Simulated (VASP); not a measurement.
Runs of VASP 6.6.1 on RaSi2. The structure is that of space group Fm-3m (No. 225), or close to it. The cells are those of the table. 

```tsv
cell	k mesh	gap on the mesh (eV)	pressure (GPa)
a = 5.182 Å, angles 60.0°, 3 atoms	4 × 4 × 4	none	(a)
a = 5.163 Å, angles 60.0°, 3 atoms	8 × 8 × 8	none	0.6
a = 5.198 Å, angles 60.0°, 3 atoms	8 × 8 × 8	none	(b)
a = 5.182 Å, angles 60.0°, 3 atoms	8 × 8 × 8	none	0.3
a = 5.211 Å, angles 60.0°, 3 atoms	4 × 4 × 4	none	-0.4
```

Alike in all rows: task single point; level PBEsol; potentials or basis VASP PAW PBE potentials, release 64 (Ra_sv, Si); no spin polarisation; cutoff (eV) 500; smearing gaussian 0.05 eV.

Estimate the missing entries.

(a) 0.1; (b) 0.0.

Caveats: some runs use coarse meshes; the PAW data sets were made with another functional, which shifts forces and pressure a little; spin-orbit coupling is left out, which moves the levels of the heavy elements.

A k mesh can miss the band edges, and the runs leave out spin-orbit coupling on Ra.

A gap of «none» marks levels without a gap at the run's occupations.

Timing: 5 timed runs behind this (PBEsol single point; inputs of 3 atoms) took 17 to 60 s of wall time each (median 41 s), on one MPI rank of Intel Xeon 8259CL. Launch command: `mpirun -np 1 vasp_std > vasp.out`. The hosts were shared, so the times are rough.
